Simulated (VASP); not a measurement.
## HfTe2: single point with PBE+D3(BJ)

System: HfTe2, a slab with vacuum.

```
Hf Te
1.0
     3.90474    0.00000    0.00000
    -1.95237    3.38161    0.00000
     0.00000    0.00000   32.00000
Hf Te
1 2
Direct
  0.00000 0.00000 0.50000
  0.33333 0.66667 0.55609
  0.66667 0.33333 0.44391
```

* Program: VASP 6.6.1
* Task: single point
* Functional: PBE
* Dispersion: D3(BJ)
* Potentials or basis: VASP PAW PBE potentials, release 64 (Hf_pv, Te)
* Cutoff: 400 eV
* k mesh: 12 × 12 × 1
* Occupations: gaussian, width 0.1 eV
* Spin: no spin polarisation
* Dipole correction: yes
* Further INCAR settings: ALGO = Normal; EDIFF = 1e-06; NBANDS = 18; NELMDL = -8

* Largest force: 0.023 eV/Å
* Band gap on the k mesh: zero (bands 11 and 12 overlap by 0.54 eV)
* Dispersion energy per atom: -0.304 eV

Forces on the atoms (eV/Å):
```
Hf   0.000  0.000  0.000
Te   0.000  0.000 -0.023
Te   0.000  0.000  0.023
```

Levels at points of the mesh, in eV from the Fermi level:
```
           k point  band 9  band 10  band 11  band 12  band 13  band 14
(0.00, 0.00, 0.00)   -1.56     0.47     0.47     0.93     0.98     0.98
(0.50, 0.00, 0.00)   -2.16    -1.89    -0.97    -0.07     2.59     2.71
```

Run time: 5 min on 1 thread of Intel Xeon 8481C, on a shared host, peak memory 0.47 GiB.

Caveat: spin-orbit coupling is left out, which moves the levels of the heavy elements.
